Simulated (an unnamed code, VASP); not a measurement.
# Two plane-wave programs on B2Ir2Rh

```
Ir B Rh
1.0
     0.00000    2.81945    0.00000
     2.81945    0.00000    0.00000
     1.40972    1.40972   -7.09604
Ir B Rh
2 2 1
Cartesian
  1.4097 1.4097 -1.9581
  2.8194 2.8194 -5.1379
  1.4097 2.8194 -3.5480
  2.8194 1.4097 -3.5480
  0.0000 0.0000 0.0000
```

Alike in both runs: functional r2SCAN; k mesh 6 × 6 × 6; no spin polarisation.

The unnamed code relaxed the structure, and its values are those at the end. VASP's run is a single point on that final structure, the one shown.

|  | VASP | unnamed code |
| --- | --- | --- |
| version | VASP 6.6.1 | unnamed code |
| potentials or method | VASP PAW PBE potentials, release 64 (Ir, B, Rh_pv), cutoff 520 eV | PAW plane waves |
| occupations | methfessel-paxton of order 1, width 0.1901 eV | cold, width 0.1901 eV |
| valence electrons in the cell | 39 | 57 |

|  | VASP | unnamed code | unnamed code less VASP |
| --- | --- | --- | --- |
| gap on the k mesh at the Fermi level (eV) | none | none | - |
| pressure (GPa) | 2.2 | 0.0 | -2.24 |
| rms of the force components (eV/Å) | 0.056 | 0.000 | -0.0560 |

VASP's potentials were made for PBE, not for r2SCAN. A gap of «none» marks a metal or a gap that the smearing closes. VASP's potentials hold 39 valence electrons a cell and the unnamed code's 57, so a difference there can come from the potentials and not from the codes. The unnamed code's warnings: structure snapped to symmetry.

The k mesh is coarse, so the values compare programs but aren't converged. Neither program's run includes spin-orbit coupling.
